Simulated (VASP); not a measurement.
# NaH (F-43m) in VASP: settings compared, part 2 of 2

VASP 6.6.1.

## 4. Single point, r2SCAN

POSCAR reads:

```
NaH
1.0
    0.0000000000      2.5969210614      2.5969210614
    2.5969210614      0.0000000000      2.5969210614
    2.5969210614      2.5969210614      0.0000000000
Na H
1 1
Direct
    0.0000000000      0.0000000000      0.0000000000
    0.2500000000      0.2500000000      0.2500000000
```

INCAR.step1 reads:

```
SYSTEM = NaH
PREC     = Accurate       ! precision mode
ENCUT    = 550            ! plane-wave cutoff, eV
ISMEAR   = 0              ! smearing method
SIGMA    = 0.2            ! smearing width, eV
LREAL    = .FALSE.        ! projectors in reciprocal space
LASPH    = .TRUE.         ! aspherical terms in the spheres
NELM     = 120            ! most SCF steps
NBANDS   = 11             ! bands
GGA      = PE             ! functional
ALGO     = Normal         ! electronic algorithm
EDIFF    = 1E-5           ! SCF threshold, eV
LWAVE    = .TRUE.         ! write WAVECAR
LCHARG   = .FALSE.        ! write CHGCAR
GGA_COMPAT= .FALSE.
```

INCAR.step2 reads:

```
SYSTEM = NaH
PREC     = Accurate       ! precision mode
ENCUT    = 550            ! plane-wave cutoff, eV
EDIFF    = 1E-6           ! SCF threshold, eV
ISMEAR   = 0              ! smearing method
SIGMA    = 0.2            ! smearing width, eV
LREAL    = .FALSE.        ! projectors in reciprocal space
LASPH    = .TRUE.         ! aspherical terms in the spheres
NELM     = 120            ! most SCF steps
ALGO     = Normal         ! electronic algorithm
ISIF     = 2              ! what is computed and relaxed
LWAVE    = .FALSE.        ! write WAVECAR
LCHARG   = .FALSE.        ! write CHGCAR
METAGGA  = R2SCAN         ! meta-GGA
LMIXTAU  = .TRUE.       
NBANDS   = 11             ! bands
ISTART   = 1            
GGA_COMPAT= .FALSE.
```

KPOINTS reads:

```
Automatic mesh
0
G
  6 6 6
  0 0 0
```

Potentials or basis: VASP PAW PBE potentials, release 64 (Na_pv, H).

The run is started by

```console
> cat potpaw_PBE.64/Na_pv/POTCAR potpaw_PBE.64/H/POTCAR > POTCAR
> cp INCAR.step1 INCAR
> mpirun -np 1 vasp_std > vasp.out
> cp INCAR.step2 INCAR
> mpirun -np 1 vasp_std > vasp.out
```

OUTCAR:

```text
SYSTEM = NaH
   PREC = Accurate
   ENCUT = 550
   EDIFF = 1E-6
   ISMEAR = 0
   LREAL = .FALSE.
   LASPH = .TRUE.
   NELM = 120
   ISIF = 2
   METAGGA = R2SCAN
   ISTART = 1

 ion  position               nearest neighbor table
   1  0.000  0.000  0.000-
   2  0.250  0.250  0.250-

  LATTYP: Found a face centered cubic cell.
 ALAT       =     5.1938421228

  Lattice vectors:

[... 397 lines left out ...]
     10      15.8196      0.00000
     11      18.9332      0.00000

------------------------ aborting loop because EDIFF is reached ----------------------------------------

  FORCE on cell =-STRESS in cart. coord.  units (eV):
  Direction    XX          YY          ZZ          XY          YZ          ZX
  --------------------------------------------------------------------------------------
  -------------------------------------------------------------------------------------
  Total       -0.0318211     -0.0318211     -0.0318211      0.0000000      0.0000000     -0.0000000
  in kB       -1.4555235     -1.4555235     -1.4555235      0.0000000      0.0000000     -0.0000000
  external PRESSURE =      -1.4555235 kB  Pullay stress =       0.0000000 kB

 VOLUME and BASIS-vectors are now :
 -----------------------------------------------------------------------------
  energy-cutoff  :      550.00
  volume of cell :       35.03
      direct lattice vectors                 reciprocal lattice vectors
     0.000000000  2.596921061  2.596921061    -0.192535694  0.192535694  0.192535694
     2.596921061  0.000000000  2.596921061     0.192535694 -0.192535694  0.192535694
     2.596921061  2.596921061  0.000000000     0.192535694  0.192535694 -0.192535694

 POSITION                                       TOTAL-FORCE (eV/Angst)
 -----------------------------------------------------------------------------------
      0.00000      0.00000      0.00000        -0.000000      0.000000      0.000000
      1.29846      1.29846      1.29846         0.000000     -0.000000     -0.000000
 -----------------------------------------------------------------------------------
    total drift:                               -0.000000     -0.000000     -0.000000

  FREE ENERGIE OF THE ION-ELECTRON SYSTEM (eV)
  ---------------------------------------------------
  free  energy   TOTEN  =        -7.4605331198 eV

  energy  without entropy=       -7.4605331198  energy(sigma->0) =       -7.46053312
```

OSZICAR.step1:

```text
N       E                     dE             d eps       ncg     rms          rms(c)
DAV:   1     0.361504593633E+02    0.36150E+02   -0.45227E+03   352   0.709E+02
DAV:   2    -0.430981886411E+01   -0.40460E+02   -0.40031E+02   364   0.182E+02
DAV:   3    -0.552654030692E+01   -0.12167E+01   -0.12154E+01   420   0.321E+01
DAV:   4    -0.553668195261E+01   -0.10142E-01   -0.10140E-01   397   0.307E+00
DAV:   5    -0.553681179981E+01   -0.12985E-03   -0.12985E-03   400   0.346E-01    0.354E+00
DAV:   6    -0.508519918252E+01    0.45161E+00   -0.48712E-01   459   0.260E+00    0.158E+00
DAV:   7    -0.497810300414E+01    0.10710E+00   -0.44780E-01   405   0.210E+00    0.413E-01
DAV:   8    -0.498987564326E+01   -0.11773E-01   -0.22561E-02   364   0.101E+00    0.101E-01
DAV:   9    -0.499004267218E+01   -0.16703E-03   -0.24384E-03   414   0.377E-01    0.234E-02
DAV:  10    -0.499003788857E+01    0.47836E-05   -0.10671E-04   382   0.845E-02    0.746E-03
DAV:  11    -0.499006463233E+01   -0.26744E-04   -0.45707E-05   394   0.265E-02    0.842E-03
DAV:  12    -0.499006354575E+01    0.10866E-05   -0.45927E-06   356   0.810E-03
   1 F= -.49900635E+01 E0= -.49900635E+01  d E =-.488316E-10
```

It took 48 s on 1 thread of Intel Xeon 8259CL, shared host; peak memory 0.15 GiB.

Results:

| Item | Value |
| --- | --- |
| Free energy | -7.4605 eV |
| Pressure | -0.1 GPa |
| Band gap on the k mesh | 4.07 eV (least direct gap 4.74 eV) |

Caveat: the structure was generated, so it needn't be the stable form of NaH; the PAW data sets were made with another functional, which shifts forces and pressure a little.

## 5. Single point, HSE06

POSCAR is that of step 4.

INCAR.step1 reads:

```
PREC     = Accurate       # precision mode
ENCUT    = 400            # plane-wave cutoff, eV
EDIFF    = 1E-5           # SCF threshold, eV
ISMEAR   = 0              # smearing method
SIGMA    = 0.01           # smearing width, eV
LREAL    = False          # projectors in reciprocal space
LASPH    = True           # aspherical terms in the spheres
NELM     = 120            # most SCF steps
ALGO     = Normal         # electronic algorithm
ISIF     = 2              # what is computed and relaxed
LWAVE    = True           # write WAVECAR
NBANDS   = 11             # bands
GGA      = PE             # functional
GGA_COMPAT= False
```

INCAR.step2 reads:

```
PREC     = Accurate       # precision mode
ENCUT    = 400            # plane-wave cutoff, eV
EDIFF    = 1E-6           # SCF threshold, eV
ISMEAR   = 0              # smearing method
SIGMA    = 0.01           # smearing width, eV
LREAL    = False          # projectors in reciprocal space
LASPH    = True           # aspherical terms in the spheres
NELM     = 120            # most SCF steps
ALGO     = Normal         # electronic algorithm
ISIF     = 2              # what is computed and relaxed
LWAVE    = False          # write WAVECAR
LCHARG   = True           # write CHGCAR
GGA      = PE             # functional
LHFCALC  = True           # exact exchange
HFSCREEN = 0.2079         # screening, 1/A
PRECFOCK = Normal       
LELF     = True           # ELF
LVHAR    = True         
NBANDS   = 11             # bands
ISTART   = 1            
GGA_COMPAT= False
```

KPOINTS reads:

```
Automatic mesh
0
Gamma
  4 4 4
```

Potentials or basis: VASP PAW PBE potentials, release 64 (Na_pv, H).

The run is started by

```console
> cat potpaw_PBE.64/Na_pv/POTCAR potpaw_PBE.64/H/POTCAR > POTCAR
> cp INCAR.step1 INCAR
> mpirun -np 1 vasp_std > vasp.out
> cp INCAR.step2 INCAR
> mpirun -np 1 vasp_std > vasp.out
```

OUTCAR:

```text
PREC = Accurate
   ENCUT = 400
   EDIFF = 1E-6
   ISMEAR = 0
   LREAL = False
   LASPH = True
   NELM = 120
   ISIF = 2
   GGA = PE
   LHFCALC = True
   HFSCREEN = 0.2079
   PRECFOCK = Normal
   ISTART = 1

 ion  position               nearest neighbor table
   1  0.000  0.000  0.000-
   2  0.250  0.250  0.250-

  LATTYP: Found a face centered cubic cell.
 ALAT       =     5.1938421228

  Lattice vectors:

 A1 = (   0.0000000000,   2.5969210614,   2.5969210614)
 A2 = (   2.5969210614,   0.0000000000,   2.5969210614)
 A3 = (   2.5969210614,   2.5969210614,   0.0000000000)

Analysis of symmetry for initial positions (statically):
=====================================================================
 Subroutine PRICEL returns:
 Original cell was already a primitive cell.

 Routine SETGRP: Setting up the symmetry group for a
 face centered cubic supercell.

 Subroutine GETGRP returns: Found 24 space group operations
 (whereof 24 operations were pure point group operations)
 out of a pool of 48 trial point group operations.

The static configuration has the point symmetry T_d .

Analysis of symmetry for dynamics (positions and initial velocities):
=====================================================================
 Subroutine PRICEL returns:
 Original cell was already a primitive cell.

 Routine SETGRP: Setting up the symmetry group for a
 face centered cubic supercell.

 Subroutine GETGRP returns: Found 24 space group operations
 (whereof 24 operations were pure point group operations)
 out of a pool of 48 trial point group operations.

The dynamic configuration has the point symmetry T_d .

 Subroutine INISYM returns: Found 24 space group operations
 (whereof 24 operations are pure point group operations),
 and found     1 'primitive' translations

----------------------------------------------------------------------------------------

                                     Primitive cell
[... 108 lines left out ...]
   HFSCREENC=   0.2079 screening length for correlation (either q_TF or 0.3 A-1)
   ENCUTFOCK=  -1.0 apply spherical cutoff to Coloumb kernel
   IVDW    =     0    specifies the selected vdW correction
   LEPSILON=     F    determine dielectric tensor
   LRPA    =     F    only Hartree local field effects (RPA)
 non-spin polarized calculation
 Gauss-broadening in eV      SIGMA  =   0.01
  energy-cutoff  :      400.00
  volume of cell :       35.03
 maximum number of plane-waves:       648
  NGX = 18; NGY = 18; NGZ = 18

 number of electron       7.9999992 magnetization

 Free energy of the ion-electron system (eV)
  ---------------------------------------------------
  ext. energy  EPLUGINS =         0.00000000
  ---------------------------------------------------
  free energy    TOTEN  =        -5.65167928 eV

  energy without entropy =       -5.65167928  energy(sigma->0) =       -5.65167928

 E-fermi :  -2.5588     XC(G=0):  -5.7991

 val. band max:       -2.6362019977   @ k =  -0.2500   0.5000   0.2500
 cond. band min:       1.9714413832   @ k =   0.5000   0.0000   0.0000
 fundamental gap:      4.6076433809
 Fermi energy:        -2.5587921863

 k-point     1 :       0.0000    0.0000    0.0000
  band No.  band energies     occupation
      1     -26.8924      2.00000
      2     -26.8923      2.00000
      3     -26.8923      2.00000
      4      -5.7019      2.00000
      5       6.8980      0.00000
      6      12.0879      0.00000
      7      12.0879      0.00000
      8      12.0879      0.00000
      9      14.7594      0.00000
     10      14.7594      0.00000
     11      14.7594      0.00000
[... 85 lines left out ...]
 k-point     8 :      -0.2500    0.5000    0.2500
  band No.  band energies     occupation
      1     -26.9251      2.00000
      2     -26.9186      2.00000
      3     -26.9079      2.00000
      4      -2.6362      2.00000
      5       4.3133      0.00000
      6       4.5391      0.00000
      7       5.8817      0.00000
      8      12.8832      0.00000
      9      14.0127      0.00000
     10      15.9034      0.00000
     11      16.8530      0.00000

------------------------ aborting loop because EDIFF is reached ----------------------------------------

  FORCE on cell =-STRESS in cart. coord.  units (eV):
  Direction    XX          YY          ZZ          XY          YZ          ZX
  --------------------------------------------------------------------------------------
  -------------------------------------------------------------------------------------
  Total       -0.0709185     -0.0709185     -0.0709185      0.0000000      0.0000000      0.0000000
  in kB       -3.2438737     -3.2438737     -3.2438737      0.0000000      0.0000000      0.0000000
  external PRESSURE =      -3.2438737 kB  Pullay stress =       0.0000000 kB

 VOLUME and BASIS-vectors are now :
 -----------------------------------------------------------------------------
  energy-cutoff  :      400.00
  volume of cell :       35.03
      direct lattice vectors                 reciprocal lattice vectors
     0.000000000  2.596921061  2.596921061    -0.192535694  0.192535694  0.192535694
     2.596921061  0.000000000  2.596921061     0.192535694 -0.192535694  0.192535694
     2.596921061  2.596921061  0.000000000     0.192535694  0.192535694 -0.192535694

 POSITION                                       TOTAL-FORCE (eV/Angst)
 -----------------------------------------------------------------------------------
      0.00000      0.00000      0.00000         0.000000      0.000000     -0.000000
      1.29846      1.29846      1.29846        -0.000000     -0.000000      0.000000
 -----------------------------------------------------------------------------------
    total drift:                                0.000007      0.000008      0.000007

  FREE ENERGIE OF THE ION-ELECTRON SYSTEM (eV)
  ---------------------------------------------------
  free  energy   TOTEN  =        -5.6516792830 eV

  energy  without entropy=       -5.6516792830  energy(sigma->0) =       -5.65167928
```

OUTCAR.step1:

```text
PREC = Accurate
   ENCUT = 400
   EDIFF = 1E-5
   ISMEAR = 0
   LREAL = False
[... 315 lines left out ...]
      0.00000      0.00000      0.00000        -0.000000     -0.000000      0.000000
      1.29846      1.29846      1.29846         0.000000      0.000000     -0.000000
 -----------------------------------------------------------------------------------
    total drift:                                0.000000      0.000000      0.000000

  FREE ENERGIE OF THE ION-ELECTRON SYSTEM (eV)
  ---------------------------------------------------
  free  energy   TOTEN  =        -4.9874382849 eV

  energy  without entropy=       -4.9874382849  energy(sigma->0) =       -4.98743828
```

Wall time 81 s (1 thread of Intel Xeon 8259CL, shared host); peak memory 0.23 GiB.

Results:

* Free energy: -5.6517 eV
* Pressure: -0.3 GPa
* Band gap on the k mesh: 4.61 eV (least direct gap 5.37 eV)

Caveat: the k points lie up to 0.52 Å⁻¹ apart; the structure was generated, so it needn't be the stable form of NaH; the PAW data sets were made with another functional, which shifts forces and pressure a little.

## 6. Single point, r2SCAN

POSCAR is that of step 5.

INCAR.step1 reads:

```
  PREC = Accurate
  ENCUT = 550
  ISMEAR = 0
  SIGMA = 0.01
  LREAL = False
  LASPH = True
  NELM = 120
  NBANDS = 11
  ISYM = 0
  GGA = PE
  ALGO = Normal
  EDIFF = 1E-5
  LWAVE = True
  LCHARG = False
  GGA_COMPAT = False
```

INCAR.step2 reads:

```
  PREC = Accurate
  ENCUT = 550
  EDIFF = 1E-6
  ISMEAR = 0
  SIGMA = 0.01
  LREAL = False
  LASPH = True
  NELM = 120
  ALGO = Normal
  ISIF = 2
  LWAVE = False
  LCHARG = False
  METAGGA = R2SCAN
  LMIXTAU = True
  NBANDS = 11
  ISYM = 0
  ISTART = 1
  GGA_COMPAT = False
```

KPOINTS reads:

```
Automatic mesh
0
Gamma
  6 6 6
```

Potentials or basis: VASP PAW PBE potentials, release 64 (Na_pv, H).

The run is started by

```console
> cat potpaw_PBE.64/Na_pv/POTCAR potpaw_PBE.64/H/POTCAR > POTCAR
> cp INCAR.step1 INCAR
> mpirun -np 1 vasp_std > vasp.out
> cp INCAR.step2 INCAR
> mpirun -np 1 vasp_std > vasp.out
```

Wall time 4 min (1 thread of Intel Xeon 8259CL, shared host); peak memory 0.18 GiB.

Results (log left out):

- Free energy: -7.4605 eV
- Pressure: -0.1 GPa
- Band gap on the k mesh: 4.07 eV (least direct gap 4.74 eV)

Levels at points of the mesh, in eV from the valence-band top:
| k point | band 1 | band 2 | band 3 | band 4 | band 5 | band 6 | band 7 | band 8 |
| --- | --- | --- | --- | --- | --- | --- | --- | --- |
| (0.00, 0.00, 0.00) | -22.76 | -22.76 | -22.76 | -2.78 | 8.87 | 13.83 | 13.83 | 13.83 |
| (0.50, 0.00, 0.00) | -22.81 | -22.77 | -22.77 | -0.67 | 4.07 | 11.56 | 13.16 | 13.16 |
| (0.00, 0.50, 0.00) | -22.81 | -22.77 | -22.77 | -0.67 | 4.07 | 11.56 | 13.16 | 13.16 |
| (0.00, 0.00, 0.50) | -22.81 | -22.77 | -22.77 | -0.67 | 4.07 | 11.56 | 13.16 | 13.16 |
| (0.50, 0.50, 0.50) | -22.81 | -22.77 | -22.77 | -0.67 | 4.07 | 11.56 | 13.16 | 13.16 |
| (0.50, 0.50, 0.00) | -22.80 | -22.78 | -22.78 | -0.06 | 5.57 | 7.92 | 10.39 | 10.39 |
| (0.00, 0.50, 0.50) | -22.80 | -22.78 | -22.78 | -0.06 | 5.57 | 7.92 | 10.39 | 10.39 |
| (0.50, 0.00, 0.50) | -22.80 | -22.78 | -22.78 | -0.06 | 5.57 | 7.92 | 10.39 | 10.39 |

Caveat: the structure was generated, so it needn't be the stable form of NaH; the PAW data sets were made with another functional, which shifts forces and pressure a little. A k mesh can miss the band edges.

## 7. Summary

```csv
level,k mesh,cutoff (eV),smearing,grid for exact exchange (PRECFOCK),share of exact exchange,screening parameter,gap on the mesh (eV),pressure (GPa)
r2SCAN+rVV10,6 × 6 × 6,550,gaussian 0.01 eV,-,-,-,4.00,-0.3
r2SCAN,6 × 6 × 6,550,methfessel-paxton 0.5 eV,-,-,-,4.07,-0.2
r2SCAN,6 × 6 × 6,550,gaussian 0.2 eV,-,-,-,4.07,-0.1
HSE06,4 × 4 × 4,400,gaussian 0.01 eV,Normal,0.25,0.2079 1/Å,4.61,-0.3
r2SCAN,6 × 6 × 6,550,gaussian 0.01 eV,-,-,-,4.07,-0.1
```

Alike in all rows: task single point; potentials or basis VASP PAW PBE potentials, release 64 (Na_pv, H); no spin polarisation; cell as given.

Caveats: some runs use coarse meshes; the structure was generated, so it needn't be the stable form of NaH; the PAW data sets were made with another functional, which shifts forces and pressure a little.

Absolute energies hang on the potentials; compare differences alone.
